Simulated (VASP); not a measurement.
# Ta3N (P-3m1) in VASP: notebook, part 2 of 2

VASP 6.6.1. The steps go on from the part before.

## 5. Single point, PBEsol (strain +0.080 along x and y, -0.080 along z)

INCAR reads:

```
SYSTEM = Ta3N
PREC = Accurate
ENCUT = 520
EDIFF = 1E-7
ISMEAR = 0
SIGMA = 0.15
LREAL = .FALSE.
LASPH = .TRUE.
NELM = 100
ALGO = Fast
ISIF = 2
LWAVE = .FALSE.
LCHARG = .FALSE.
GGA = PS
NBANDS = 27
```

KPOINTS reads:

```
Automatic mesh
0
G
  18 18 8
  0 0 0
```

POSCAR reads:

```
Ta3N
1.0
    3.2405449511      0.0000000000      0.0000000000
   -1.6202724756      2.8063942498      0.0000000000
    0.0000000000      0.0000000000      6.8539311078
Ta N
3 1
Direct
    0.0000000000      0.0000000000      0.5000000000
    0.3333333333      0.6666666667      0.1725859884
    0.6666666667      0.3333333333      0.8274140116
    0.0000000000      0.0000000000      0.0000000000
```

Run with:

```console
> cat potpaw_PBE.64/Ta_pv/POTCAR potpaw_PBE.64/N/POTCAR > POTCAR
> mpirun -np 1 vasp_std > vasp.out
```

Wall time 15 min (1 thread of Oxide Virtual Turin-like, shared host); peak memory 0.43 GiB.

It converged, with:

```yaml
Free_energy: -47.8244 eV
Pressure: -14.6 GPa
Largest_force: 1.084 eV/Å
Band_gap_on_the_k_mesh: zero (bands 19 and 20 overlap by 0.73 eV)
```

Forces on the atoms (eV/Å):
```
Ta   0.000  0.000  0.000
Ta   0.000  0.000 -1.084
Ta   0.000  0.000  1.084
N    0.000  0.000  0.000
```

Stress tensor (GPa, compression positive):
```
-20.66   0.00   0.00
  0.00 -20.66   0.00
  0.00   0.00  -2.35
```

Levels at points of the mesh, in eV from the Fermi level:
| k point | band 17 | band 18 | band 19 | band 20 | band 21 | band 22 |
| --- | --- | --- | --- | --- | --- | --- |
| (0.00, 0.00, 0.00) | -1.19 | -0.31 | -0.12 | -0.12 | 1.09 | 1.48 |
| (0.50, 0.00, 0.00) | -1.32 | 0.07 | 0.08 | 0.76 | 1.54 | 2.13 |
| (0.00, 0.00, 0.50) | -0.62 | -0.26 | -0.10 | 0.14 | 0.14 | 1.02 |
| (0.50, 0.00, 0.50) | -1.48 | -0.49 | 0.27 | 0.28 | 2.26 | 2.27 |

Caveat: the cell differs from its parent crystal (strain +0.080 along x and y, -0.080 along z); the stress differs along the axes, from -21 to -2 GPa; the PAW data sets were made with another functional, which shifts forces and pressure a little; spin-orbit coupling is left out, which moves the levels of the heavy elements.

## 6. Single point, PBEsol (strain +0.000 along x and y, +0.080 along z)

INCAR reads:

```
ALGO     = Fast           # electronic algorithm
EDIFF    = 1E-7           # SCF threshold, eV
ENCUT    = 520            # plane-wave cutoff, eV
GGA      = PS             # functional
ISIF     = 2              # what is computed and relaxed
ISMEAR   = 0              # smearing method
LASPH    = True           # aspherical terms in the spheres
LCHARG   = True           # write CHGCAR
LELF     = True           # ELF
LREAL    = False          # projectors in reciprocal space
LVHAR    = True         
LWAVE    = False          # write WAVECAR
NBANDS   = 27             # bands
NELM     = 60             # most SCF steps
PREC     = Accurate       # precision mode
SIGMA    = 0.15           # smearing width, eV
```

KPOINTS reads:

```
k-points
0
Gamma
  18 18 8
```

POSCAR reads:

```
Ta3N
1.0
    3.0005045844      0.0000000000      0.0000000000
   -1.5002522922      2.5985131942      0.0000000000
    0.0000000000      0.0000000000      8.0459191266
Ta N
3 1
Direct
    0.0000000000      0.0000000000      0.5000000000
    0.3333333333      0.6666666667      0.1725859884
    0.6666666667      0.3333333333      0.8274140116
    0.0000000000      0.0000000000      0.0000000000
```

Potentials or basis: VASP PAW PBE potentials, release 64 (Ta_pv, N).

Run with:

```console
> cat potpaw_PBE.64/Ta_pv/POTCAR potpaw_PBE.64/N/POTCAR > POTCAR
> mpirun -np 1 vasp_std > vasp.out
```

It took 15 min on 1 thread of Oxide Virtual Turin-like, shared host; peak memory 0.43 GiB.

The run converged. Its results:

```
Free energy            : -48.0854 eV
Pressure               : -16.8 GPa
Largest force          : 0.069 eV/Å
Band gap on the k mesh : zero (bands 19 and 20 overlap by 0.65 eV)
```

Forces on the atoms (eV/Å):
```
Ta   0.000  0.000  0.000
Ta   0.000  0.000 -0.069
Ta   0.000  0.000  0.069
N    0.000  0.000  0.000
```

Stress tensor (GPa, compression positive):
```
-13.57   0.00   0.00
  0.00 -13.57   0.00
  0.00   0.00 -23.22
```

Levels at points of the mesh, in eV from the Fermi level:
| k point | band 15 | band 16 | band 17 | band 18 | band 19 | band 20 | band 21 | band 22 | band 23 | band 24 |
| --- | --- | --- | --- | --- | --- | --- | --- | --- | --- | --- |
| (0.00, 0.00, 0.00) | -3.69 | -1.67 | -0.80 | -0.08 | -0.08 | 0.66 | 0.66 | 0.68 | 1.82 | 1.82 |
| (0.50, 0.00, 0.00) | -3.49 | -2.84 | -0.97 | -0.57 | -0.11 | 0.98 | 1.22 | 3.51 | 3.97 | 4.17 |
| (0.00, 0.00, 0.50) | -4.03 | -1.47 | -1.30 | 0.02 | 0.02 | 0.79 | 0.79 | 0.85 | 1.53 | 1.53 |
| (0.50, 0.00, 0.50) | -3.44 | -2.66 | -1.23 | -1.05 | 0.23 | 0.49 | 1.81 | 2.49 | 4.47 | 4.72 |

Caveat: the cell differs from its parent crystal (strain +0.000 along x and y, +0.080 along z); the stress differs along the axes, from -23 to -14 GPa; the PAW data sets were made with another functional, which shifts forces and pressure a little; spin-orbit coupling is left out, which moves the levels of the heavy elements.

## 7. Single point, PBEsol (strain +0.040 along x and y, +0.000 along z)

INCAR reads:

```
  PREC = Accurate
  ENCUT = 520
  EDIFF = 1E-6
  ISMEAR = 0
  SIGMA = 0.15
  LREAL = False
  LASPH = True
  NELM = 100
  ALGO = Fast
  ISIF = 2
  LWAVE = False
  LCHARG = False
  GGA = PS
  NBANDS = 27
```

KPOINTS reads:

```
Automatic mesh
0
Gamma
  18 18 8
```

POSCAR reads:

```
Ta3N
1.0
    3.1205247677      0.0000000000      0.0000000000
   -1.5602623839      2.7024537220      0.0000000000
    0.0000000000      0.0000000000      7.4499251172
Ta N
3 1
Direct
    0.0000000000      0.0000000000      0.5000000000
    0.3333333333      0.6666666667      0.1725859884
    0.6666666667      0.3333333333      0.8274140116
    0.0000000000      0.0000000000      0.0000000000
```

Run with:

```console
> cat potpaw_PBE.64/Ta_pv/POTCAR potpaw_PBE.64/N/POTCAR > POTCAR
> mpirun -np 1 vasp_std > vasp.out
```

It took 9.7 min on 1 thread of Oxide Virtual Turin-like, shared host; peak memory 0.42 GiB.

Results (log left out):

```
Free energy            : -48.1462 eV
Pressure               : -17.3 GPa
Largest force          : 0.655 eV/Å
Band gap on the k mesh : zero (bands 19 and 20 overlap by 0.81 eV)
```

Forces on the atoms (eV/Å):
```
Ta   0.000  0.000  0.000
Ta   0.000  0.000 -0.655
Ta   0.000  0.000  0.655
N    0.000  0.000  0.000
```

Stress tensor (GPa, compression positive):
```
-18.74   0.00   0.00
  0.00 -18.74   0.00
  0.00   0.00 -14.51
```

Levels at points of the mesh, in eV from the Fermi level:
| k point | band 16 | band 17 | band 18 | band 19 | band 20 | band 21 | band 22 | band 23 |
| --- | --- | --- | --- | --- | --- | --- | --- | --- |
| (0.00, 0.00, 0.00) | -1.23 | -0.62 | -0.62 | 0.01 | 0.14 | 0.14 | 1.10 | 1.82 |
| (0.50, 0.00, 0.00) | -2.94 | -1.24 | -0.41 | 0.48 | 0.50 | 0.75 | 2.95 | 3.88 |
| (0.00, 0.00, 0.50) | -0.97 | -0.94 | -0.35 | -0.35 | 0.44 | 0.44 | 1.15 | 1.15 |
| (0.50, 0.00, 0.50) | -2.69 | -1.40 | -1.05 | 0.07 | 0.94 | 1.19 | 2.25 | 3.82 |

Caveat: the cell differs from its parent crystal (strain +0.040 along x and y, +0.000 along z); the cell stands under tension; the PAW data sets were made with another functional, which shifts forces and pressure a little; spin-orbit coupling is left out, which moves the levels of the heavy elements.

## 8. Overview

| cell | cutoff (eV) | smearing | gap on the mesh (eV) | pressure (GPa) | largest force (eV/Å) |
| --- | --- | --- | --- | --- | --- |
| a = 3.241, b = 3.241, c = 7.450 Å, angles 90.0, 90.0, 120.0°, 4 atoms | 600 | tetrahedron | none | -29.1 | 1.10 |
| a = 3.121, b = 3.121, c = 8.046 Å, angles 90.0, 90.0, 120.0°, 4 atoms | 600 | gaussian 0.15 eV | none | -29.6 | 0.66 |
| a = 3.241, b = 3.241, c = 7.748 Å, angles 90.0, 90.0, 120.0°, 4 atoms | 600 | gaussian 0.15 eV | none | -34.0 | 1.09 |
| a = 3.241, b = 3.241, c = 6.854 Å, angles 90.0, 90.0, 120.0°, 4 atoms | 520 | gaussian 0.15 eV | none | -14.6 | 1.08 |
| a = 3.001, b = 3.001, c = 8.046 Å, angles 90.0, 90.0, 120.0°, 4 atoms | 520 | gaussian 0.15 eV | none | -16.8 | 0.07 |
| a = 3.121, b = 3.121, c = 7.450 Å, angles 90.0, 90.0, 120.0°, 4 atoms | 520 | gaussian 0.15 eV | none | -17.3 | 0.65 |

Alike in all rows: task single point; level PBEsol; potentials or basis VASP PAW PBE potentials, release 64 (Ta_pv, N); no spin polarisation; k mesh 18 × 18 × 8.

Caveats: the PAW data sets were made with another functional, which shifts forces and pressure a little; spin-orbit coupling is left out, which moves the levels of the heavy elements; the cell stands under tension (at least some runs); the stress differs along the axes, from -32 to -24 GPa (at least some runs); tetrahedron occupations give inexact forces and stress in metals (at least some runs); the stress differs along the axes, from -21 to -2 GPa (at least some runs); the stress differs along the axes, from -23 to -14 GPa (at least some runs).

Absolute energies hang on the potentials; compare differences alone.
